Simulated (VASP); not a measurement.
Write the native input for VASP 6.6.1 that does the following.

| Item | Value |
| --- | --- |
| Task | single point |
| Functional | PBE |
| Potentials or basis | VASP PAW PBE potentials, release 64 (Al, H) |
| Cutoff | 400 eV |
| k mesh | 1 × 1 × 1 |
| Occupations | methfessel-paxton, width 0.1 eV |
| Spin | no spin polarisation |
| Dipole correction | no |
| Further INCAR settings | LREAL = Auto; ALGO = Normal; EDIFF = 1e-06; NBANDS = 78 |

The structure of Al36H (a cell with a defect) lies in POSCAR:

```
Al36H
1.0
    0.0000000000      6.0583944000      6.0583944000
    6.0583944000      0.0000000000      6.0583944000
    8.0778592000      8.0778592000      0.0000000000
Al H
36 1
Direct
   -0.0036064011      0.0022860842      0.0006009018
    0.0079839635      0.0055300130      0.2453910066
    0.0002225837      0.0073162124      0.4961567664
    0.0009030445      0.0082254467      0.7459850253
   -0.0043065040      0.3339116549      0.0023993362
   -0.0013444156      0.3416784817      0.2483368366
   -0.0039627661      0.3354740325      0.4998552092
    0.0017961029      0.3313406767      0.7492073519
    0.0009627138      0.6710432223     -0.0027441058
   -0.0009905265      0.6705555518      0.2499808365
   -0.0002466825      0.6753664799      0.4967892359
    0.0013794909      0.6684800019      0.7468751746
    0.3305064622      0.0064663172      0.0000885754
    0.3318114285      0.0040589137      0.2492600391
    0.3338056862     -0.0000354054      0.5005347828
    0.3298841852      0.0049093040      0.7501670121
    0.3292333527      0.3417792510     -0.0001767176
    0.3290453490      0.3401976438      0.2476333705
    0.3227314650      0.3349247946      0.5006749189
    0.3252440118      0.3371625162      0.7562465932
    0.3236313734      0.6742711402      0.0004087098
    0.3329987893      0.6699123121      0.2499651145
    0.3361653873      0.6687612645      0.4987881566
    0.3375891144      0.6708937602      0.7453584980
    0.6598750818      0.0058725956      0.0031194527
    0.6656530978      0.0062325094      0.2473959932
    0.6666362791      0.0042553354      0.4989691452
    0.6688582374      0.0027071529      0.7468670660
    0.6635946316      0.3374077132     -0.0006368024
    0.6632877846      0.3334984266      0.2524276482
    0.6648330785      0.3396305793      0.4988466499
    0.6681391525      0.3343109356      0.7471292023
    0.6629509792      0.6683535658      0.0007526128
    0.6652283153      0.6663045080      0.2516346782
    0.6597757155      0.6751883799      0.4996357822
    0.6636294593      0.6712742241      0.7485633075
    0.4656897214      0.2355031558      0.6140285287
```

The input as run:

INCAR

```
  PREC = Accurate
  ENCUT = 400
  EDIFF = 1E-6
  ISMEAR = 1
  SIGMA = 0.1
  LREAL = Auto
  LASPH = T
  NELM = 120
  ALGO = Normal
  ISIF = 2
  LWAVE = F
  LCHARG = T
  GGA = PE
  LELF = T
  LVHAR = T
  NBANDS = 78
  GGA_COMPAT = F
```

KPOINTS

```
regular mesh
0
Gamma
  1 1 1
```

Potentials or basis: VASP PAW PBE potentials, release 64 (Al, H).

Run with:

```bash
$ cat potpaw_PBE.64/Al/POTCAR potpaw_PBE.64/H/POTCAR > POTCAR
$ mpirun -np 1 vasp_gam > vasp.out
```

Results of the run:

```yaml
Pressure: 0.9 GPa
Largest_force: 0.305 eV/Å
Band_gap_on_the_k_mesh: zero (an odd number of electrons rules out a gap without spin polarisation)
```

Caveat: the k points lie up to 0.90 Å⁻¹ apart, too coarse for converged energies and pressures of a metal.

Run time: 2.2 min on 1 thread of Intel Xeon 8481C (shared host), peak memory 0.49 GiB.
